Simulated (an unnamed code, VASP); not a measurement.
# K: VASP beside the unnamed code

The input POSCAR:

```
K
1.0
   -2.3564515424      2.3564515424      3.5849972594
    2.3564515424     -2.3564515424      3.5849972594
    2.3564515424      2.3564515424     -3.5849972594
K
1
Direct
    0.0000000000      0.0000000000      0.0000000000
```

INCAR.step1

```
PREC = Accurate ; ENCUT = 550
ISMEAR = 0 ; SIGMA = 0.1
LREAL = F ; LASPH = T
NELM = 120 ; GGA = PE
ALGO = Normal ; EDIFF = 1E-5
LWAVE = T ; LCHARG = F
GGA_COMPAT = F ; IBRION = 2
ISIF = 3 ; EDIFFG = -0.005
NELMIN = 4 ; NSW = 100
```

Contents of INCAR.step2:

```
PREC = Accurate ; ENCUT = 550
EDIFF = 1E-7 ; ISMEAR = 0
SIGMA = 0.1 ; LREAL = F
LASPH = T ; NELM = 120
ALGO = Normal ; ISIF = 3
LWAVE = F ; LCHARG = F
METAGGA = R2SCAN ; LMIXTAU = T
IBRION = 2 ; NSW = 100
EDIFFG = -0.01 ; ISTART = 1
GGA_COMPAT = F ; NELMIN = 4
```

KPOINTS

```
regular mesh
0
Gamma
  12 12 12
```

Input for the unnamed code:

```yaml
crystal:
  lattice:
    - [-2.3564515424, 2.3564515424, 3.5849972594]
    - [2.3564515424, -2.3564515424, 3.5849972594]
    - [2.3564515424, 2.3564515424, -3.5849972594]
  atoms:
    - { symbol: K, position: [0.0, 0.0, 0.0] }
basis:
  ecutwfc: 500
kpoints:
  mp_grid: { grid: [12, 12, 12] }
hamiltonian:
  xc: r2scan
scf:
  occupations: { method: gaussian, width: 0.1 }
output:
  forces: true
  stress: true
  eigenvalues: true
relax:
  adjacent_minimum: "off"
  f_tol: 0.01
  max_steps: 80
  cell: { stress_tol: 0.05 }
```

Alike in both runs: task relaxation of cell and atoms; functional r2SCAN; k mesh 12 × 12 × 12; occupations gaussian, width 0.1 eV; no spin polarisation.

|  | VASP | unnamed code |
| --- | --- | --- |
| version | VASP 6.6.1 | unnamed code |
| potentials or method | VASP PAW PBE potentials, release 64 (K_sv) | scalar-relativistic, plane waves, PAW |
| plane-wave cutoff (eV) | 550 | 500 |
| valence electrons in the cell | 9 | 9 |

```csv
,VASP,unnamed code,unnamed code less VASP
"gap on the k mesh at the Fermi level, each at its own relaxed structure (eV)",none,none,-
relaxed volume (Å³/atom),76.59,76.26,-0.327
relaxed length of the cell vector where the two differ most in proportion (Å),4.793,4.806,+0.0126
```

VASP's potentials were made for PBE, not for r2SCAN. A gap of «none» marks a metal or a gap that the smearing closes.
